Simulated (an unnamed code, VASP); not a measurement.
**BaF2: VASP beside the unnamed code**

```
CELL_PARAMETERS angstrom
0.00000 2.94505 2.94505
2.94505 0.00000 2.94505
2.94505 2.94505 0.00000
ATOMIC_POSITIONS crystal
Ba 0.00000 0.00000 0.00000
F 0.25000 0.25000 0.25000
F 0.75000 0.75000 0.75000
```

Change from the starting cell: strain -0.050 along x and y, -0.050 along z, atoms carried along.

Alike in both runs: task single point; functional PBE; k mesh 6 × 6 × 6; occupations gaussian, width 0.05 eV; no spin polarisation.

```csv
,VASP,unnamed code
version,VASP 6.6.1,unnamed code
potentials or method,"VASP PAW PBE potentials, release 64 (Ba_sv, F_h)","scalar-relativistic, plane waves, PAW"
plane-wave cutoff (eV),1350,420
valence electrons in the cell,24,24
```

The unnamed code gave:

| Property | Result |
| --- | --- |
| gap on the k mesh at the Fermi level (eV) | 7.54 |
| least direct gap on the mesh (eV) | 7.73 |
| pressure (GPa) | 14.4 |

**Question.** Estimate VASP's values.

**Answer.** gap on the k mesh at the Fermi level (eV): 7.45; least direct gap on the mesh (eV): 7.62; pressure (GPa): 16.5.

Spin-orbit coupling is off throughout.

How long it took:

|  | VASP | unnamed code |
| --- | --- | --- |
| wall time | not given | 1.2 s |
| run on | 1 core | 1 thread |
| processor | AMD EPYC 7R43 (Zen 3) | Intel Xeon Platinum 8259CL (Skylake/Cascade Lake) |
| launch command | `mpirun -np 1 vasp_std > vasp.out` | `dft run input.yaml --threads 1 --pin off --max-ram 2560MiB --backend cpu --events-out ev --progress --plain --runs-dir out` |

Each run was timed once on a host shared with other jobs, which can slow it. A time includes anything else that the run computed. The unnamed code was a development build. These times show the scale of the cost.
